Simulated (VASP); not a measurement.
# GaAs (I-4m2) in VASP: notebook

GaAs is run at these levels: PBE; tasks: single point, relaxation of the atoms.

All numbers are computed with VASP 6.6.1; they aren't measurements. Logs are shortened: lines on timing, memory, paths and dates and some standing lists are left out, and cuts for length are marked.

## (1) The cell of the first run

Symmetry: I-4m2, No. 119, tetragonal system. Conventional cell: a = 3.904 Å, b = 3.904 Å, c = 5.879 Å, α = 90.00°, β = 90.00°, γ = 90.00°. Within 3.2 Å of Ga (site symmetry -4m2) lie 4 As at 2.44 Å. Within 3.2 Å of As (site symmetry -4m2) lie 4 Ga at 2.44 Å.

## (2) Single point, PBE (strained cell)

INCAR

```
ALGO     = Normal         # electronic algorithm
EDIFF    = 1E-6           # SCF threshold, eV
ENCUT    = 500            # plane-wave cutoff, eV
GGA      = PE             # functional
GGA_COMPAT= F            
ISIF     = 2              # what is computed and relaxed
ISMEAR   = 0              # smearing method
LASPH    = T              # aspherical terms in the spheres
LCHARG   = F              # write CHGCAR
LREAL    = F              # projectors in reciprocal space
LWAVE    = F              # write WAVECAR
NBANDS   = 16             # bands
NELM     = 120            # most SCF steps
PREC     = Accurate       # precision mode
SIGMA    = 0.02           # smearing width, eV
```

KPOINTS

```
k-points
0
Gamma
  10 10 10
```

POSCAR

```
GaAs
1.0
    0.0000000000      2.7604990877      2.9397448141
    2.7604990877      0.0000000000      2.9397448141
    2.7604990877      2.7604990877      0.0000000000
Ga As
1 1
Direct
    0.0000000000      0.0000000000      0.0000000000
    0.2500000000      0.2500000000      0.2500000000
```

Potentials or basis: VASP PAW PBE potentials, release 64 (Ga_d, As).

The run is started by

```
> cat potpaw_PBE.64/Ga_d/POTCAR potpaw_PBE.64/As/POTCAR > POTCAR
> mpirun -np 1 vasp_std > vasp.out
```

OUTCAR:

```text
EDIFF = 1E-6
   ENCUT = 500
   GGA = PE
   ISIF = 2
   ISMEAR = 0
   LASPH = T
   LREAL = F
   NELM = 120
   PREC = Accurate

 ion  position               nearest neighbor table
   1  0.000  0.000  0.000-   2 2.44   2 2.44   2 2.44   2 2.44
   2  0.250  0.250  0.250-   1 2.44   1 2.44   1 2.44   1 2.44

  LATTYP: Found a body centered tetragonal cell.
 ALAT       =     3.9039352487
 C/A-ratio  =     1.5060417895

  Lattice vectors:

 A1 = (  -2.7604990877,   0.0000000000,   2.9397448141)
 A2 = (   2.7604990877,   0.0000000000,   2.9397448141)
 A3 = (   0.0000000000,   2.7604990877,  -2.9397448141)

Analysis of symmetry for initial positions (statically):
=====================================================================
 Subroutine PRICEL returns:
 Original cell was already a primitive cell.

 Routine SETGRP: Setting up the symmetry group for a
 body centered tetragonal supercell.

 Subroutine GETGRP returns: Found  8 space group operations
 (whereof  8 operations were pure point group operations)
 out of a pool of 16 trial point group operations.

The static configuration has the point symmetry D_2d.

Analysis of symmetry for dynamics (positions and initial velocities):
=====================================================================
 Subroutine PRICEL returns:
 Original cell was already a primitive cell.

 Routine SETGRP: Setting up the symmetry group for a
 body centered tetragonal supercell.

 Subroutine GETGRP returns: Found  8 space group operations
 (whereof  8 operations were pure point group operations)
 out of a pool of 16 trial point group operations.

The dynamic configuration has the point symmetry D_2d.

 Subroutine INISYM returns: Found  8 space group operations
 (whereof  8 operations are pure point group operations),
 and found     1 'primitive' translations

----------------------------------------------------------------------------------------

                                     Primitive cell

  volume of cell :      44.8038

  direct lattice vectors                    reciprocal lattice vectors
     0.000000000  2.760499088  2.939744814    -0.181126667  0.181126667  0.170082790
     2.760499088  0.000000000  2.939744814     0.181126667 -0.181126667  0.170082790
     2.760499088  2.760499088  0.000000000     0.181126667  0.181126667 -0.170082790

  length of vectors
     4.032673404  4.032673404  3.903935249     0.307476657  0.307476657  0.307476657

  position of ions in fractional coordinates (direct lattice)
     0.000000000  0.000000000  0.000000000
     0.250000000  0.250000000  0.250000000

  ion indices of the primitive-cell ions
   primitive index   ion index
                 1           1
                 2           2

----------------------------------------------------------------------------------------

 KPOINTS: k-points

Automatic generation of k-mesh.
 Grid dimensions read from file:
 generate k-points for:   10   10   10

 Generating k-lattice:

  Cartesian coordinates                     Fractional coordinates (reciprocal lattice)
    -0.018112667  0.018112667  0.017008279     0.100000000  0.000000000  0.000000000
     0.018112667 -0.018112667  0.017008279     0.000000000  0.100000000  0.000000000
     0.018112667  0.018112667 -0.017008279    -0.000000000 -0.000000000  0.100000000

  Length of vectors
     0.030747666  0.030747666  0.030747666

  Shift w.r.t. Gamma in fractional coordinates (k-lattice)
     0.000000000  0.000000000  0.000000000

 Subroutine IBZKPT returns following result:
 ===========================================

 Found    102 irreducible k-points:

 Following reciprocal coordinates:
            Coordinates               Weight
  0.000000  0.000000  0.000000      1.000000
  0.100000  0.000000  0.000000      8.000000
  0.200000  0.000000  0.000000      8.000000
  0.300000  0.000000  0.000000      8.000000
  0.400000 -0.000000  0.000000      8.000000
  0.500000 -0.000000  0.000000      4.000000
[... 16 lines left out ...]
  0.300000  0.300000  0.000000      2.000000
  0.400000  0.300000  0.000000      8.000000
 [... further k-points ...]
   k-points           NKPTS =    102   k-points in BZ     NKDIM =    102   number of bands    NBANDS=     16
   number of dos      NEDOS =    301   number of ions     NIONS =      2
   total plane-waves  NPLWV =  25200
   dimension x,y,z NGX =    30 NGY =   30 NGZ =   28
   dimension x,y,z NGXF=    60 NGYF=   60 NGZF=   56
   ions per type =               1   1
   NGX,Y,Z   is equivalent  to a cutoff of  12.37, 12.37, 11.92 a.u.
   NGXF,Y,Z  is equivalent  to a cutoff of  24.73, 24.73, 23.85 a.u.
 SYSTEM =  unknown system
   PREC   = accura    normal or accurate (medium, high low for compatibility)
   ISTART =      0    job   : 0-new  1-cont  2-samecut
   ICHARG =      2    charge: 1-file 2-atom 10-const
   ISPIN  =      1    spin polarized calculation?
   LNONCOLLINEAR =      F non collinear calculations
   LSORBIT =      F    spin-orbit coupling
   LASPH  =      T    aspherical Exc in radial PAW
   ENCUT  =  500.0 eV  36.75 Ry    6.06 a.u.   7.35  7.35  7.12*2*pi/ulx,y,z
   NELM   =    120;   NELMIN=  2; NELMDL= -5     # of ELM steps
   EDIFF  = 0.1E-05   stopping-criterion for ELM
   LREAL  =      F    real-space projection
   EDIFFG = 0.1E-04   stopping-criterion for IOM
   NSW    =      0    number of steps for IOM
   IBRION =     -1    ionic relax: 0-MD 1-quasi-New 2-CG
   NFREE  =      0    steps in history (QN), initial steepest desc. (CG)
   ISIF   =      2    stress and relaxation
   ISYM   =      2    0-nonsym 1-usesym 2-fastsym
   POTIM  = 0.5000    time-step for ionic-motion
   TEBEG  =    0.0;   TEEND  =   0.0 temperature during run
   PSTRESS=    0.0 pullay stress
   NELECT =      18.0000    total number of electrons
   NUPDOWN=      -1.0000    fix difference up-down
   EMIN   =  10.00;   EMAX   =-10.00  energy-range for DOS
   EFERMI =   0.00;   METHOD = LEGACY
   ISMEAR =     0;   SIGMA  =   0.02  broadening in eV -4-tet -1-fermi 0-gaus
   EFERMI_NEDOS =   21; number of points for ismear=-14 and -15
   IALGO  =     38    algorithm
   IMIX   =      4    mixing-type and parameters
     AMIX     =   0.40;   BMIX     =  1.00
     AMIX_MAG =   1.60;   BMIX_MAG =  1.00
  volume/ion in A,a.u.               =      22.40       151.18
  Fermi-wavevector in a.u.,A,eV,Ry     =   1.207983  2.282756 19.853924  1.459222
  Thomas-Fermi vector in A             =   2.343604
   LORBIT       =      0    0 simple, 1 ext, 2 COOP (PROOUT), +10 PAW based schemes
   GGA     = PE    functional components
   LHFCALC =     F    Hartree Fock is set to
   AEXX    =    0.0000 exact exchange contribution
   IVDW    =     0    specifies the selected vdW correction
   LEPSILON=     F    determine dielectric tensor
   LRPA    =     F    only Hartree local field effects (RPA)
 non-spin polarized calculation
 Gauss-broadening in eV      SIGMA  =   0.02
  energy-cutoff  :      500.00
  volume of cell :       44.80
 maximum number of plane-waves:      1152
 NGX is ok and might be reduce to    30

 number of electron      17.9999992 magnetization

 Free energy of the ion-electron system (eV)
  ---------------------------------------------------
  ext. energy  EPLUGINS =         0.00000000
  ---------------------------------------------------
  free energy    TOTEN  =        -8.21834832 eV

  energy without entropy =       -8.21834832  energy(sigma->0) =       -8.21834832

 E-fermi :   4.2421     XC(G=0):  -9.6304

 val. band max:        4.1429457662   @ k =   0.0000   0.0000   0.0000
 cond. band min:       4.5605251013   @ k =   0.0000   0.0000   0.0000
 fundamental gap:      0.4175793351
 Fermi energy:         4.2420781452

 k-point     1 :       0.0000    0.0000    0.0000
  band No.  band energies     occupation
      1     -10.8247      2.00000
      2     -10.8082      2.00000
      3     -10.8082      2.00000
      4     -10.7382      2.00000
      5     -10.7299      2.00000
      6      -8.7669      2.00000
[... 8 lines left out ...]
     15      13.4576      0.00000
     16      14.6468      0.00000

 k-point     2 :       0.1000    0.0000    0.0000
  band No.  band energies     occupation
      1     -10.8275      2.00000
      2     -10.8121      2.00000
      3     -10.8059      2.00000
      4     -10.7386      2.00000
      5     -10.7296      2.00000
      6      -8.6479      2.00000
[... 8 lines left out ...]
     15      12.9310      0.00000
     16      13.9700      0.00000

 k-point     3 :       0.2000    0.0000    0.0000
  band No.  band energies     occupation
      1     -10.8460      2.00000
      2     -10.8101      2.00000
      3     -10.8003      2.00000
      4     -10.7393      2.00000
      5     -10.7284      2.00000
      6      -8.3060      2.00000
[... 8 lines left out ...]
     15      13.2848      0.00000
     16      13.2998      0.00000

 k-point     4 :       0.3000    0.0000    0.0000
  band No.  band energies     occupation
      1     -10.8702      2.00000
      2     -10.8044      2.00000
      3     -10.7943      2.00000
      4     -10.7392      2.00000
      5     -10.7259      2.00000
      6      -7.7936      2.00000
[... 8 lines left out ...]
     15      13.4244      0.00000
     16      13.5514      0.00000

 k-point     5 :       0.4000   -0.0000    0.0000
  band No.  band energies     occupation
      1     -10.8886      2.00000
      2     -10.8004      2.00000
      3     -10.7905      2.00000
      4     -10.7381      2.00000
      5     -10.7229      2.00000
      6      -7.2455      2.00000
[... 8 lines left out ...]
     15      14.4559      0.00000
     16      14.9117      0.00000

 k-point     6 :       0.5000   -0.0000    0.0000
  band No.  band energies     occupation
      1     -10.8954      2.00000
      2     -10.7991      2.00000
      3     -10.7893      2.00000
      4     -10.7374      2.00000
      5     -10.7215      2.00000
      6      -6.9756      2.00000
[... 8 lines left out ...]
     15      15.6621      0.00000
     16      15.9726      0.00000
[... 267 lines left out ...]
 k-point    21 :      -0.3000    0.2000    0.0000
  band No.  band energies     occupation
      1     -10.8928      2.00000
      2     -10.7952      2.00000
      3     -10.7844      2.00000
      4     -10.7423      2.00000
      5     -10.7254      2.00000
      6      -7.0698      2.00000
[... 8 lines left out ...]
     15      14.4103      0.00000
     16      16.1145      0.00000

 k-point    22 :      -0.2000    0.2000    0.0000
  band No.  band energies     occupation
      1     -10.8769      2.00000
      2     -10.8002      2.00000
      3     -10.7911      2.00000
      4     -10.7434      2.00000
      5     -10.7253      2.00000
      6      -7.5883      2.00000
[... 8 lines left out ...]
     15      14.5464      0.00000
     16      15.3198      0.00000

 k-point    23 :       0.3000    0.3000    0.0000
  band No.  band energies     occupation
      1     -10.8979      2.00000
      2     -10.7777      2.00000
      3     -10.7777      2.00000
      4     -10.7409      2.00000
      5     -10.7318      2.00000
      6      -7.5443      2.00000
[... 8 lines left out ...]
     15      16.0882      0.00000
     16      16.1380      0.00000

 k-point    24 :       0.4000    0.3000    0.0000
  band No.  band energies     occupation
      1     -10.9086      2.00000
      2     -10.7744      2.00000
      3     -10.7720      2.00000
      4     -10.7423      2.00000
      5     -10.7311      2.00000
      6      -7.1166      2.00000
[... 8 lines left out ...]
     15      16.5298      0.00000
     16      16.6078      0.00000

 [... further k-points ...]

------------------------ aborting loop because EDIFF is reached ----------------------------------------

  FORCE on cell =-STRESS in cart. coord.  units (eV):
  Direction    XX          YY          ZZ          XY          YZ          ZX
  --------------------------------------------------------------------------------------
  -------------------------------------------------------------------------------------
  Total        1.5209259      1.5209259      0.3560180      0.0000000      0.0000000     -0.0000000
  in kB       54.3880898     54.3880898     12.7311514      0.0000000      0.0000000     -0.0000000
  external PRESSURE =      40.5024437 kB  Pullay stress =       0.0000000 kB

 VOLUME and BASIS-vectors are now :
 -----------------------------------------------------------------------------
  energy-cutoff  :      500.00
  volume of cell :       44.80
      direct lattice vectors                 reciprocal lattice vectors
     0.000000000  2.760499088  2.939744814    -0.181126667  0.181126667  0.170082790
     2.760499088  0.000000000  2.939744814     0.181126667 -0.181126667  0.170082790
     2.760499088  2.760499088  0.000000000     0.181126667  0.181126667 -0.170082790

 POSITION                                       TOTAL-FORCE (eV/Angst)
 -----------------------------------------------------------------------------------
      0.00000      0.00000      0.00000        -0.000000     -0.000000     -0.000000
      1.38025      1.38025      1.46987         0.000000      0.000000      0.000000
 -----------------------------------------------------------------------------------
    total drift:                               -0.000002     -0.000002      0.000003

  FREE ENERGIE OF THE ION-ELECTRON SYSTEM (eV)
  ---------------------------------------------------
  free  energy   TOTEN  =        -8.2183483227 eV

  energy  without entropy=       -8.2183483227  energy(sigma->0) =       -8.21834832
```

It took 59 s on 1 thread of Intel Xeon 8259CL, shared host; peak memory 0.18 GiB.

What came out:

- Free energy: -8.2183 eV
- Pressure: 4.1 GPa
- Band gap on the k mesh: 0.42 eV

Stress tensor (GPa, compression positive):
```
5.44 0.00 0.00
0.00 5.44 0.00
0.00 0.00 1.27
```

Caveat: the cell differs from its parent crystal (strained cell); the cell stands under pressure; semilocal functionals underestimate gaps, and a narrow one can read as zero. A k mesh can miss the band edges.

## (3) Relaxation of the atoms, PBE (strained cell)

INCAR

```
SYSTEM = GaAs
PREC = Accurate ; ENCUT = 450
EDIFF = 1E-7 ; ISMEAR = 0
SIGMA = 0.02 ; LREAL = .False.
LASPH = .True. ; NELM = 120
ALGO = Normal ; ISIF = 2
LWAVE = .False. ; LCHARG = .False.
GGA = PE ; IBRION = 2
NSW = 60 ; EDIFFG = -0.002
GGA_COMPAT = .False. ; NELMIN = 4
```

KPOINTS

```
regular mesh
0
Gamma
  10 10 10
  0 0 0
```

POSCAR is that of step 2.

Potentials or basis: VASP PAW PBE potentials, release 64 (Ga_d, As).

The run is started by

```
> cat potpaw_PBE.64/Ga_d/POTCAR potpaw_PBE.64/As/POTCAR > POTCAR
> mpirun -np 1 vasp_std > vasp.out
```

Run time: 67 s. Hardware: 1 thread of Intel Xeon 8259CL, shared host; peak memory 0.16 GiB.

The run converged. Its results:

* Free energy: -8.2178 eV
* Pressure after relaxing: 4.0 GPa
* Band gap on the k mesh: 0.42 eV

Stress tensor (GPa, compression positive):
```
5.38 0.00 0.00
0.00 5.38 0.00
0.00 0.00 1.22
```

Final structure:
```cif
data_structure
_symmetry_space_group_name_H-M 'P 1'
_symmetry_Int_Tables_number 1
_cell_length_a 4.0327
_cell_length_b 4.0327
_cell_length_c 3.9039
_cell_angle_alpha 61.051
_cell_angle_beta 61.051
_cell_angle_gamma 57.899
_cell_volume 44.80
loop_
_atom_site_label
_atom_site_type_symbol
_atom_site_fract_x
_atom_site_fract_y
_atom_site_fract_z
_atom_site_occupancy
Ga1 Ga 0.00000 0.00000 0.00000 1
As1 As 0.25000 0.25000 0.25000 1
```

Levels at points of the mesh, in eV from the valence-band top:
| k point | band 5 | band 6 | band 7 | band 8 | band 9 | band 10 | band 11 | band 12 | band 13 |
| --- | --- | --- | --- | --- | --- | --- | --- | --- | --- |
| (0.00, 0.00, 0.00) | -14.87 | -12.91 | -0.40 | 0.00 | 0.00 | 0.42 | 3.57 | 3.57 | 3.74 |
| (0.50, 0.00, 0.00) | -14.86 | -11.12 | -6.81 | -1.55 | -1.01 | 0.82 | 4.38 | 4.73 | 7.67 |
| (0.50, 0.50, 0.00) | -14.87 | -10.53 | -7.23 | -2.54 | -2.54 | 1.60 | 1.92 | 10.07 | 10.07 |
| (0.50, 0.00, 0.50) | -14.86 | -10.29 | -6.85 | -2.98 | -2.94 | 1.19 | 1.33 | 9.72 | 10.06 |

Caveat: the cell differs from its parent crystal (strained cell); semilocal functionals underestimate gaps, and a narrow one can read as zero.
